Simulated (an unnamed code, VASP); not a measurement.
Given: the input of a run of VASP 6.6.1 on ZnSe.

POSCAR

```
ZnSe
1.0
    0.0000000000      2.8147806350      2.8147806350
    2.8147806350      0.0000000000      2.8147806350
    2.8147806350      2.8147806350      0.0000000000
Se Zn
1 1
Direct
    0.7500000000      0.7500000000      0.7500000000
    0.0000000000      0.0000000000      0.0000000000
```

File INCAR.step1:

```
SYSTEM = ZnSe
PREC = Accurate
ENCUT = 520
EDIFF = 1E-5
ISMEAR = -1
SIGMA = 0.05
LREAL = .FALSE.
LASPH = .TRUE.
NELM = 60
ALGO = Normal
ISIF = 2
LWAVE = .TRUE.
LCHARG = .FALSE.
GGA = PE
NBANDS = 16
```

The input INCAR.step2:

```
SYSTEM = ZnSe
PREC = Accurate
ENCUT = 520
EDIFF = 1E-6
ISMEAR = -1
SIGMA = 0.05
LREAL = .FALSE.
LASPH = .TRUE.
NELM = 60
ALGO = Normal
ISIF = 2
LWAVE = .FALSE.
LCHARG = .FALSE.
GGA = PE
LHFCALC = .TRUE.
AEXX = 0.25
PRECFOCK = Normal
ISTART = 1
NBANDS = 16
```

Contents of KPOINTS:

```
regular mesh
0
G
  4 4 4
  0 0 0
```

Potentials or basis: VASP PAW PBE potentials, release 64 (Se, Zn).

The run is started by

```sh
$ cat potpaw_PBE.64/Se/POTCAR potpaw_PBE.64/Zn/POTCAR > POTCAR
$ cp INCAR.step1 INCAR
$ mpirun -np 1 vasp_std > vasp.out
$ cp INCAR.step2 INCAR
$ mpirun -np 1 vasp_std > vasp.out
```

Task: Translate it to the unnamed code. Potentials there: unnamed-code PAW.

Result: As run (the cutoff follows the program's own potentials):

File input.yaml:

```yaml
crystal:
  lattice:
    - [0.0, 2.814780635, 2.814780635]
    - [2.814780635, 0.0, 2.814780635]
    - [2.814780635, 2.814780635, 0.0]
  atoms:
    - { symbol: Se, position: [0.75, 0.75, 0.75] }
    - { symbol: Zn, position: [0.0, 0.0, 0.0] }
hamiltonian:
  xc: pbe0
  pseudopotentials: { kind: paw }
kpoints:
  mp_grid: { grid: [4, 4, 4] }
scf:
  occupations: { method: fermi_dirac, width: 0.05 }
output:
  forces: true
  stress: true
  eigenvalues: true
```

Potentials or basis: unnamed-code PAW.

Run with:

```console
$ dft run input.yaml --threads 2 --pin off --max-ram 5632MiB --backend cpu --events-out ev --progress --plain --runs-dir out
```

Both were run:

|  | VASP | unnamed code | unnamed code less VASP |
| --- | --- | --- | --- |
| gap on the k mesh at the Fermi level (eV) | 3.23 | 3.19 | -0.038 |
| least direct gap on the mesh (eV) | 3.23 | 3.19 | -0.038 |
| pressure (GPa) | 2.6 | 2.7 | +0.10 |

VASP's potentials hold 18 valence electrons a cell and the unnamed code's 28, so a difference there can come from the potentials and not from the codes.

The k mesh is coarse, so the values compare programs but aren't converged.

Time and hardware:

|  | VASP | unnamed code |
| --- | --- | --- |
| wall time | not given | 51 s |
| run on | 1 core | 2 threads |
| processor | Intel Xeon Platinum 8488C (Sapphire Rapids) | Intel Xeon at 2.5 GHz (Skylake/Cascade Lake) |
| launch command | `mpirun -np 1 vasp_std > vasp.out` | `dft run input.yaml --threads 2 --pin off --max-ram 5632MiB --backend cpu --events-out ev --progress --plain --runs-dir out` |

Each run was timed once on a host shared with other jobs, which can slow it. A run may also have computed things that aren't shown. The unnamed code was a development build.
